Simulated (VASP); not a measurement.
# InAs (Pmma) in VASP: a series of runs

InAs is run at these levels: PBE; tasks: single point, relaxation of cell and atoms.

Everything below comes from runs of VASP 6.6.1. Logs are shortened: lines on timing, memory, paths and dates and some standing lists are left out, and cuts for length are marked.

## Step 1: The cell of the first run

It takes space group Pmma (No. 51, orthorhombic). Conventional cell: a = 8.334 Å, b = 4.745 Å, c = 4.493 Å, α = 90.00°, β = 90.00°, γ = 90.00°. In (site symmetry mm2) has 6 As at 2.63 to 3.57 Å and 4 In at 3.54 Å within 3.6 Å. In (site symmetry 2/m) has 4 As at 2.37 to 2.63 Å within 3.1 Å. As (site symmetry mm2) has 6 In at 2.63 to 3.57 Å and 4 As at 3.54 Å within 3.6 Å. Within 3.1 Å of As (site symmetry 2/m) lie 4 In at 2.37 to 2.63 Å.

The cell was generated, and may not be a known phase.

## Step 2: Single point, PBE

INCAR

```
SYSTEM = InAs
PREC     = Accurate       ! precision mode
ENCUT    = 520            ! plane-wave cutoff, eV
EDIFF    = 1E-6           ! SCF threshold, eV
ISMEAR   = 0              ! smearing method
SIGMA    = 0.1            ! smearing width, eV
LREAL    = .FALSE.        ! projectors in reciprocal space
LASPH    = .TRUE.         ! aspherical terms in the spheres
NELM     = 100            ! most SCF steps
ALGO     = Normal         ! electronic algorithm
ISIF     = 2              ! what is computed and relaxed
LWAVE    = .FALSE.        ! write WAVECAR
LCHARG   = .FALSE.        ! write CHGCAR
GGA      = PE             ! functional
NBANDS   = 46             ! bands
```

KPOINTS

```
regular mesh
0
G
  2 4 4
  0 0 0
```

POSCAR

```
InAs
1.0
    8.3340683000      0.0000000000      0.0000000000
    0.0000000000      4.7453096000      0.0000000000
    0.0000000000      0.0000000000      4.4931649400
In As
4 4
Direct
    0.7500000000      0.0000000000      0.3554073800
    0.0000000000      0.5000000000      0.0000000000
    0.2500000000      0.0000000000      0.6445926200
    0.5000000000      0.5000000000      0.0000000000
    0.7500000000      0.5000000000      0.6445926200
    0.0000000000      0.0000000000      0.0000000000
    0.2500000000      0.5000000000      0.3554073800
    0.5000000000      0.0000000000      0.0000000000
```

Potentials or basis: VASP PAW PBE potentials, release 64 (In_d, As).

Started as:

```sh
$ cat potpaw_PBE.64/In_d/POTCAR potpaw_PBE.64/As/POTCAR > POTCAR
$ mpirun -np 1 vasp_std > vasp.out
```

OUTCAR:

```text
SYSTEM = InAs
   PREC = Accurate
   ENCUT = 520
   EDIFF = 1E-6
   ISMEAR = 0
   LREAL = .FALSE.
   LASPH = .TRUE.
   NELM = 100
   ISIF = 2
   GGA = PE

 ion  position               nearest neighbor table
   1  0.750  0.000  0.355-   6 2.63   8 2.63   5 2.71   5 2.71   2 3.54   2 3.54   4 3.54   4 3.54

   2  0.000  0.500  0.000-   6 2.37   6 2.37   7 2.63   5 2.63   1 3.54   1 3.54   3 3.54   3 3.54

   3  0.250  0.000  0.645-   6 2.63   8 2.63   7 2.71   7 2.71   2 3.54   2 3.54   4 3.54   4 3.54

   4  0.500  0.500  0.000-   8 2.37   8 2.37   5 2.63   7 2.63   1 3.54   1 3.54   3 3.54   3 3.54

   5  0.750  0.500  0.645-   2 2.63   4 2.63   1 2.71   1 2.71
   6  0.000  0.000  0.000-   2 2.37   2 2.37   3 2.63   1 2.63
   7  0.250  0.500  0.355-   2 2.63   4 2.63   3 2.71   3 2.71
   8  0.500  0.000  0.000-   4 2.37   4 2.37   1 2.63   3 2.63

  LATTYP: Found a simple orthorhombic cell.
 ALAT       =     4.4931649400
 B/A-ratio  =     1.0561173835
 C/A-ratio  =     1.8548324870

  Lattice vectors:

 A1 = (   0.0000000000,   0.0000000000,  -4.4931649400)
 A2 = (   0.0000000000,   4.7453096000,   0.0000000000)
 A3 = (   8.3340683000,   0.0000000000,   0.0000000000)

Analysis of symmetry for initial positions (statically):
=====================================================================
 Subroutine PRICEL returns:
 Original cell was already a primitive cell.

 Routine SETGRP: Setting up the symmetry group for a
 simple orthorhombic supercell.

 Subroutine GETGRP returns: Found  8 space group operations
 (whereof  4 operations were pure point group operations)
 out of a pool of  8 trial point group operations.

The static configuration has the point symmetry C_2h.
 The point group associated with its full space group is D_2h.

Analysis of symmetry for dynamics (positions and initial velocities):
=====================================================================
 Subroutine PRICEL returns:
 Original cell was already a primitive cell.

 Routine SETGRP: Setting up the symmetry group for a
 simple orthorhombic supercell.

 Subroutine GETGRP returns: Found  8 space group operations
 (whereof  4 operations were pure point group operations)
 out of a pool of  8 trial point group operations.

The dynamic configuration has the point symmetry C_2h.
 The point group associated with its full space group is D_2h.

 Subroutine INISYM returns: Found  8 space group operations
 (whereof  4 operations are pure point group operations),
 and found     1 'primitive' translations

----------------------------------------------------------------------------------------

                                     Primitive cell

  volume of cell :     177.6945

  direct lattice vectors                    reciprocal lattice vectors
     8.334068300  0.000000000  0.000000000     0.119989417  0.000000000  0.000000000
     0.000000000  4.745309600  0.000000000     0.000000000  0.210734406  0.000000000
     0.000000000  0.000000000  4.493164940     0.000000000  0.000000000  0.222560270

  length of vectors
     8.334068300  4.745309600  4.493164940     0.119989417  0.210734406  0.222560270

  position of ions in fractional coordinates (direct lattice)
     0.750000000  0.000000000  0.355407380
     0.000000000  0.500000000  0.000000000
     0.250000000  0.000000000  0.644592620
     0.500000000  0.500000000  0.000000000
     0.750000000  0.500000000  0.644592620
     0.000000000  0.000000000  0.000000000
     0.250000000  0.500000000  0.355407380
     0.500000000  0.000000000  0.000000000

  ion indices of the primitive-cell ions
   primitive index   ion index
                 1           1
                 2           2
                 3           3
                 4           4
                 5           5
                 6           6
                 7           7
                 8           8

----------------------------------------------------------------------------------------

 KPOINTS: regular mesh

Automatic generation of k-mesh.
 Grid dimensions read from file:
 generate k-points for:    2    4    4

 Generating k-lattice:

  Cartesian coordinates                     Fractional coordinates (reciprocal lattice)
     0.059994709  0.000000000  0.000000000     0.500000000  0.000000000  0.000000000
     0.000000000  0.052683602  0.000000000     0.000000000  0.250000000  0.000000000
     0.000000000  0.000000000  0.055640067     0.000000000  0.000000000  0.250000000

  Length of vectors
     0.059994709  0.052683602  0.055640067

  Shift w.r.t. Gamma in fractional coordinates (k-lattice)
     0.000000000  0.000000000  0.000000000

 Subroutine IBZKPT returns following result:
 ===========================================

 Found     18 irreducible k-points:

 Following reciprocal coordinates:
            Coordinates               Weight
  0.000000  0.000000  0.000000      1.000000
  0.500000  0.000000  0.000000      1.000000
  0.000000  0.250000  0.000000      2.000000
  0.500000  0.250000  0.000000      2.000000
  0.000000  0.500000  0.000000      1.000000
  0.500000  0.500000  0.000000      1.000000
[... 10 lines left out ...]
  0.000000  0.500000  0.500000      1.000000
  0.500000  0.500000  0.500000      1.000000
   k-points           NKPTS =     18   k-points in BZ     NKDIM =     18   number of bands    NBANDS=     46
   number of dos      NEDOS =    301   number of ions     NIONS =      8
   total plane-waves  NPLWV =  82944
   dimension x,y,z NGX =    64 NGY =   36 NGZ =   36
   dimension x,y,z NGXF=   128 NGYF=   72 NGZF=   72
   ions per type =               4   4
   NGX,Y,Z   is equivalent  to a cutoff of  12.77, 12.61, 13.32 a.u.
   NGXF,Y,Z  is equivalent  to a cutoff of  25.53, 25.22, 26.64 a.u.
 SYSTEM =  InAs
   PREC   = accura    normal or accurate (medium, high low for compatibility)
   ISTART =      0    job   : 0-new  1-cont  2-samecut
   ICHARG =      2    charge: 1-file 2-atom 10-const
   ISPIN  =      1    spin polarized calculation?
   LNONCOLLINEAR =      F non collinear calculations
   LSORBIT =      F    spin-orbit coupling
   LASPH  =      T    aspherical Exc in radial PAW
   ENCUT  =  520.0 eV  38.22 Ry    6.18 a.u.  15.50  8.82  8.35*2*pi/ulx,y,z
   NELM   =    100;   NELMIN=  2; NELMDL= -5     # of ELM steps
   EDIFF  = 0.1E-05   stopping-criterion for ELM
   LREAL  =      F    real-space projection
   EDIFFG = 0.1E-04   stopping-criterion for IOM
   NSW    =      0    number of steps for IOM
   IBRION =     -1    ionic relax: 0-MD 1-quasi-New 2-CG
   NFREE  =      0    steps in history (QN), initial steepest desc. (CG)
   ISIF   =      2    stress and relaxation
   ISYM   =      2    0-nonsym 1-usesym 2-fastsym
   POTIM  = 0.5000    time-step for ionic-motion
   TEBEG  =    0.0;   TEEND  =   0.0 temperature during run
   PSTRESS=    0.0 pullay stress
   NELECT =      72.0000    total number of electrons
   NUPDOWN=      -1.0000    fix difference up-down
   EMIN   =  10.00;   EMAX   =-10.00  energy-range for DOS
   EFERMI =   0.00;   METHOD = LEGACY
   ISMEAR =     0;   SIGMA  =   0.10  broadening in eV -4-tet -1-fermi 0-gaus
   EFERMI_NEDOS =   21; number of points for ismear=-14 and -15
   IALGO  =     38    algorithm
   IMIX   =      4    mixing-type and parameters
     AMIX     =   0.40;   BMIX     =  1.00
     AMIX_MAG =   1.60;   BMIX_MAG =  1.00
  volume/ion in A,a.u.               =      22.21       149.89
  Fermi-wavevector in a.u.,A,eV,Ry     =   1.211419  2.289250 19.967036  1.467536
  Thomas-Fermi vector in A             =   2.346935
   LORBIT       =      0    0 simple, 1 ext, 2 COOP (PROOUT), +10 PAW based schemes
   GGA     = PE    functional components
   LHFCALC =     F    Hartree Fock is set to
   AEXX    =    0.0000 exact exchange contribution
   IVDW    =     0    specifies the selected vdW correction
   LEPSILON=     F    determine dielectric tensor
   LRPA    =     F    only Hartree local field effects (RPA)
 non-spin polarized calculation
 Gauss-broadening in eV      SIGMA  =   0.10
  energy-cutoff  :      520.00
  volume of cell :      177.69
 maximum number of plane-waves:      4802
 NGX is ok and might be reduce to    64

 number of electron      72.0000014 magnetization

 Free energy of the ion-electron system (eV)
  ---------------------------------------------------
  ext. energy  EPLUGINS =         0.00000000
  ---------------------------------------------------
  free energy    TOTEN  =       -25.27171868 eV

  energy without entropy =      -25.25542222  energy(sigma->0) =      -25.26357045

 E-fermi :   7.1155     XC(G=0): -10.3243

 val. band max:        7.1084329744   @ k =   0.0000   0.0000   0.0000
 cond. band min:       7.1531772634   @ k =   0.0000   0.5000   0.5000
 fundamental gap:      0.0447442890
 Fermi energy:         7.1154825377

 k-point     1 :       0.0000    0.0000    0.0000
  band No.  band energies     occupation
      1      -8.8226      2.00000
      2      -8.8041      2.00000
      3      -8.2186      2.00000
      4      -8.1561      2.00000
      5      -8.1551      2.00000
      6      -8.0956      2.00000
[... 38 lines left out ...]
     45      11.7003      0.00000
     46      12.6464      0.00000

 k-point     2 :       0.5000    0.0000    0.0000
  band No.  band energies     occupation
      1      -8.8127      2.00000
      2      -8.8127      2.00000
      3      -8.1555      2.00000
      4      -8.1555      2.00000
      5      -8.1543      2.00000
      6      -8.1543      2.00000
[... 38 lines left out ...]
     45      11.2495      0.00000
     46      11.2495      0.00000

 k-point     3 :       0.0000    0.2500    0.0000
  band No.  band energies     occupation
      1      -8.6832      2.00000
      2      -8.6588      2.00000
      3      -8.2163      2.00000
      4      -8.1732      2.00000
      5      -8.1665      2.00000
      6      -8.0958      2.00000
[... 38 lines left out ...]
     45      11.2248      0.00000
     46      12.4858      0.00000

 k-point     4 :       0.5000    0.2500    0.0000
  band No.  band energies     occupation
      1      -8.6699      2.00000
      2      -8.6699      2.00000
      3      -8.1707      2.00000
      4      -8.1707      2.00000
      5      -8.1548      2.00000
      6      -8.1548      2.00000
[... 626 lines left out ...]
     45      12.6347      0.00000
     46      12.6347      0.00000

 k-point    17 :       0.0000    0.5000    0.5000
  band No.  band energies     occupation
      1      -8.5090      2.00000
      2      -8.4807      2.00000
      3      -8.2647      2.00000
      4      -8.1900      2.00000
      5      -8.1818      2.00000
      6      -8.1216      2.00000
[... 38 lines left out ...]
     45      12.9313      0.00000
     46      13.4855      0.00000

 k-point    18 :       0.5000    0.5000    0.5000
  band No.  band energies     occupation
      1      -8.4924      2.00000
      2      -8.4924      2.00000
      3      -8.1952      2.00000
      4      -8.1952      2.00000
      5      -8.1869      2.00000
      6      -8.1869      2.00000
[... 38 lines left out ...]
     45      13.0439      0.00000
     46      13.0439      0.00000

------------------------ aborting loop because EDIFF is reached ----------------------------------------

  FORCE on cell =-STRESS in cart. coord.  units (eV):
  Direction    XX          YY          ZZ          XY          YZ          ZX
  --------------------------------------------------------------------------------------
  -------------------------------------------------------------------------------------
  Total       14.4926506     36.0197503      6.8489749      0.0000000      0.0000000      0.0000000
  in kB      130.6725710    324.7710512     61.7535866      0.0000000      0.0000000      0.0000000
  external PRESSURE =     172.3990696 kB  Pullay stress =       0.0000000 kB

 VOLUME and BASIS-vectors are now :
 -----------------------------------------------------------------------------
  energy-cutoff  :      520.00
  volume of cell :      177.69
      direct lattice vectors                 reciprocal lattice vectors
     8.334068300  0.000000000  0.000000000     0.119989417  0.000000000  0.000000000
     0.000000000  4.745309600  0.000000000     0.000000000  0.210734406  0.000000000
     0.000000000  0.000000000  4.493164940     0.000000000  0.000000000  0.222560270

 POSITION                                       TOTAL-FORCE (eV/Angst)
 -----------------------------------------------------------------------------------
      6.25055      0.00000      1.59690         0.000000      0.000000      1.159947
      0.00000      2.37265      0.00000        -0.000000      0.000000      0.000000
      2.08352      0.00000      2.89626        -0.000000      0.000000     -1.159947
      4.16703      2.37265      0.00000        -0.000000      0.000000      0.000000
      6.25055      2.37265      2.89626        -0.000000     -0.000000     -1.417400
      0.00000      0.00000      0.00000        -0.000000      0.000000      0.000000
      2.08352      2.37265      1.59690        -0.000000      0.000000      1.417400
      4.16703      0.00000      0.00000        -0.000000      0.000000      0.000000
 -----------------------------------------------------------------------------------
    total drift:                                0.000000     -0.000000      0.000000

  FREE ENERGIE OF THE ION-ELECTRON SYSTEM (eV)
  ---------------------------------------------------
  free  energy   TOTEN  =       -25.2717186842 eV

  energy  without entropy=      -25.2554222231  energy(sigma->0) =      -25.26357045
```

Wall time 78 s (1 thread of Intel Xeon 6975P-C (Granite Rapids), shared host); peak memory 0.34 GiB.

What came out:

- Free energy: -25.2717 eV
- Pressure: 17.2 GPa
- Largest force: 1.417 eV/Å
- Band gap on the k mesh: zero (bands 36 and 37 overlap by 0.24 eV)

Forces in eV/Å, atoms in the order of the input:
```
In   0.000  0.000  1.160
In   0.000  0.000  0.000
In   0.000  0.000 -1.160
In   0.000  0.000  0.000
As   0.000  0.000 -1.417
As   0.000  0.000  0.000
As   0.000  0.000  1.417
As   0.000  0.000  0.000
```

Stress tensor (GPa, compression positive):
```
13.07  0.00  0.00
 0.00 32.48  0.00
 0.00  0.00  6.18
```

Levels at points of the mesh, in eV from the Fermi level:
| k point | band 33 | band 34 | band 35 | band 36 | band 37 | band 38 | band 39 | band 40 |
| --- | --- | --- | --- | --- | --- | --- | --- | --- |
| (0.00, 0.00, 0.00) | -2.61 | -1.27 | -0.99 | -0.94 | -0.01 | 0.53 | 0.71 | 1.73 |
| (0.50, 0.00, 0.00) | -1.65 | -1.65 | -1.21 | -1.21 | 0.86 | 0.86 | 1.89 | 1.89 |
| (0.00, 0.50, 0.00) | -1.48 | -0.74 | -0.37 | -0.34 | 0.15 | 0.49 | 1.67 | 1.86 |
| (0.50, 0.50, 0.00) | -0.78 | -0.78 | -0.74 | -0.74 | 0.97 | 0.97 | 1.78 | 1.78 |
| (0.00, 0.00, 0.50) | -2.41 | -2.01 | -1.67 | -1.62 | -0.12 | 0.32 | 0.77 | 0.99 |
| (0.50, 0.00, 0.50) | -2.22 | -2.22 | -1.58 | -1.58 | 0.52 | 0.52 | 1.19 | 1.19 |
| (0.00, 0.50, 0.50) | -0.82 | -0.41 | 0.04 | 0.11 | 0.41 | 1.26 | 1.46 | 2.87 |
| (0.50, 0.50, 0.50) | -2.07 | -2.07 | -1.61 | -1.61 | 2.70 | 2.70 | 2.98 | 2.98 |

Caveat: the k points lie up to 0.38 Å⁻¹ apart; semilocal functionals underestimate gaps, and a narrow one can read as zero; spin-orbit coupling is left out, which moves the levels of the heavy elements; forces of over 1 eV/Å act on the atoms, so gaps and moduli don't describe the material at rest.

(Part 1 of 2 ends here.)

The gap in the log of VASP goes by the Fermi energy; the results here count the filled bands.